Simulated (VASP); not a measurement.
# FePt (P4/mmm) in VASP: notebook, part 2 of 2

VASP 6.6.1. The steps go on from the part before.

### Step 3. Single point, PBE, collinear spin, ferromagnetic start

Input file INCAR:

```
SYSTEM = FePt
PREC = Accurate
ENCUT = 520
EDIFF = 1E-6
ISMEAR = -1
SIGMA = 0.05
LREAL = .False.
LASPH = .True.
NELM = 150
ALGO = Normal
ISIF = 2
LWAVE = .False.
LCHARG = .True.
ISPIN = 2
MAGMOM = 3.75 0.77
LORBIT = 11
NUPDOWN = 4.2
LMAXMIX = 4
GGA = PE
LELF = .True.
LVHAR = .True.
NBANDS = 20
```

Input file KPOINTS:

```
Automatic mesh
0
Gamma
  10 10 7
  0 0 0
```

Input file POSCAR:

```
FePt
1.0
    2.7235000000      0.0000000000      0.0000000000
    0.0000000000      2.7235000000      0.0000000000
    0.0000000000      0.0000000000      3.7200000000
Fe Pt
1 1
Direct
    0.0000000000      0.0000000000      0.0000000000
    0.5000000000      0.5000000000      0.5000000000
```

Potentials or basis: VASP PAW PBE potentials, release 64 (Fe, Pt).

Launch:

```bash
$ cat potpaw_PBE.64/Fe/POTCAR potpaw_PBE.64/Pt/POTCAR > POTCAR
$ mpirun -np 1 vasp_std > vasp.out
```

OUTCAR:

```text
SYSTEM = FePt
   PREC = Accurate
   ENCUT = 520
   EDIFF = 1E-6
   ISMEAR = -1
   LREAL = .False.
   LASPH = .True.
   NELM = 150
   ISIF = 2
   ISPIN = 2
   LORBIT = 11
   NUPDOWN = 4.2
   GGA = PE

 ion  position               nearest neighbor table
   1  0.000  0.000  0.000-   2 2.68   2 2.68   2 2.68   2 2.68   2 2.68   2 2.68   2 2.68   2 2.68

   2  0.500  0.500  0.500-   1 2.68   1 2.68   1 2.68   1 2.68   1 2.68   1 2.68   1 2.68   1 2.68

  LATTYP: Found a simple tetragonal cell.
 ALAT       =     2.7235000000
 C/A-ratio  =     1.3658894804

  Lattice vectors:

 A1 = (   2.7235000000,   0.0000000000,   0.0000000000)
 A2 = (   0.0000000000,   2.7235000000,   0.0000000000)
 A3 = (   0.0000000000,   0.0000000000,   3.7200000000)

Analysis of symmetry for initial positions (statically):
=====================================================================
 Subroutine PRICEL returns:
 Original cell was already a primitive cell.

 Routine SETGRP: Setting up the symmetry group for a
 simple tetragonal supercell.

 Subroutine GETGRP returns: Found 16 space group operations
 (whereof 16 operations were pure point group operations)
 out of a pool of 16 trial point group operations.

The static configuration has the point symmetry D_4h.

Analysis of symmetry for dynamics (positions and initial velocities):
=====================================================================
 Subroutine PRICEL returns:
 Original cell was already a primitive cell.

 Routine SETGRP: Setting up the symmetry group for a
 simple tetragonal supercell.

 Subroutine GETGRP returns: Found 16 space group operations
 (whereof 16 operations were pure point group operations)
 out of a pool of 16 trial point group operations.

The dynamic configuration has the point symmetry D_4h.

Analysis of structural, dynamic, and magnetic symmetry:
=====================================================================
 Subroutine PRICEL returns:
 Original cell was already a primitive cell.

[... 149 lines left out ...]
  ---------------------------------------------------
  free energy    TOTEN  =       -14.38944162 eV

  energy without entropy =      -14.37334334  energy(sigma->0) =      -14.38139248

 E-fermi :   8.3041     XC(G=0): -13.0638

 val. band max:       10.3230870302   @ k =   0.5000   0.3000   0.1429
 cond. band min:       8.3107087508   @ k =   0.5000   0.0000   0.4286
 fundamental gap:     -2.0123782795
 Fermi energy:        10.3651095433

 spin component 1

 k-point     1 :       0.0000    0.0000    0.0000
  band No.  band energies     occupation
      1      -0.9793      1.00000
      2       2.1863      1.00000
      3       2.4533      1.00000
      4       4.9729      1.00000
      5       4.9729      1.00000
      6       5.2827      1.00000
[... 541 lines left out ...]
     19      31.6192      0.00000
     20      31.8434      0.00000

 [... further k-points ...]

 spin component 2

 k-point     1 :       0.0000    0.0000    0.0000
  band No.  band energies     occupation
      1      -0.6059      1.00000
      2       3.0898      1.00000
      3       3.1590      1.00000
      4       6.4873      1.00000
      5       6.4873      1.00000
      6       7.9128      0.99960
[... 541 lines left out ...]
     19      32.0602      0.00000
     20      32.3702      0.00000

 [... further k-points ...]

------------------------ aborting loop because EDIFF is reached ----------------------------------------

  FORCE on cell =-STRESS in cart. coord.  units (eV):
  Direction    XX          YY          ZZ          XY          YZ          ZX
  --------------------------------------------------------------------------------------
  -------------------------------------------------------------------------------------
  Total        2.3638870      2.3638870      1.3480710      0.0000000      0.0000000      0.0000000
  in kB      137.2586121    137.2586121     78.2754656      0.0000000      0.0000000      0.0000000
  external PRESSURE =     117.5975632 kB  Pullay stress =       0.0000000 kB

 VOLUME and BASIS-vectors are now :
 -----------------------------------------------------------------------------
  energy-cutoff  :      520.00
  volume of cell :       27.59
      direct lattice vectors                 reciprocal lattice vectors
     2.723500000  0.000000000  0.000000000     0.367174592  0.000000000  0.000000000
     0.000000000  2.723500000  0.000000000     0.000000000  0.367174592  0.000000000
     0.000000000  0.000000000  3.720000000     0.000000000  0.000000000  0.268817204

 POSITION                                       TOTAL-FORCE (eV/Angst)
 -----------------------------------------------------------------------------------
      0.00000      0.00000      0.00000         0.000000      0.000000      0.000000
      1.36175      1.36175      1.86000         0.000000      0.000000      0.000000
 -----------------------------------------------------------------------------------
    total drift:                                0.000000      0.000000      0.000000

  FREE ENERGIE OF THE ION-ELECTRON SYSTEM (eV)
  ---------------------------------------------------
  free  energy   TOTEN  =       -14.3894416183 eV

  energy  without entropy=      -14.3733433379  energy(sigma->0) =      -14.38139248

 total charge

# of ion       s       p       d       tot
------------------------------------------
    1        0.432   0.488   6.022   6.942
    2        0.729   0.699   8.035   9.463
--------------------------------------------------
tot          1.161   1.187  14.057  16.405

 magnetization (x)

# of ion       s       p       d       tot
------------------------------------------
    1        0.028   0.042   3.316   3.386
    2        0.001   0.021   0.689   0.711
--------------------------------------------------
tot          0.029   0.062   4.005   4.097
```

Wall time 62 s (1 thread of Intel Xeon 8481C, shared host); peak memory 0.2 GiB.

What came out:

* Free energy: -14.3894 eV
* Pressure: 11.8 GPa
* Net moment: 4.20 μB per cell
* Site moments: Fe +3.39; Pt +0.71 μB
* Valence electrons inside the program's atomic spheres: Fe 6.94; Pt 9.46

Stress tensor (GPa, compression positive):
```
13.73  0.00  0.00
 0.00 13.73  0.00
 0.00  0.00  7.83
```

Caveat: the stress differs along the axes, from 8 to 14 GPa; spin-orbit coupling is left out, which moves the levels of the heavy elements; the total moment is fixed, so each spin has its own Fermi level and the state may be an excited one.
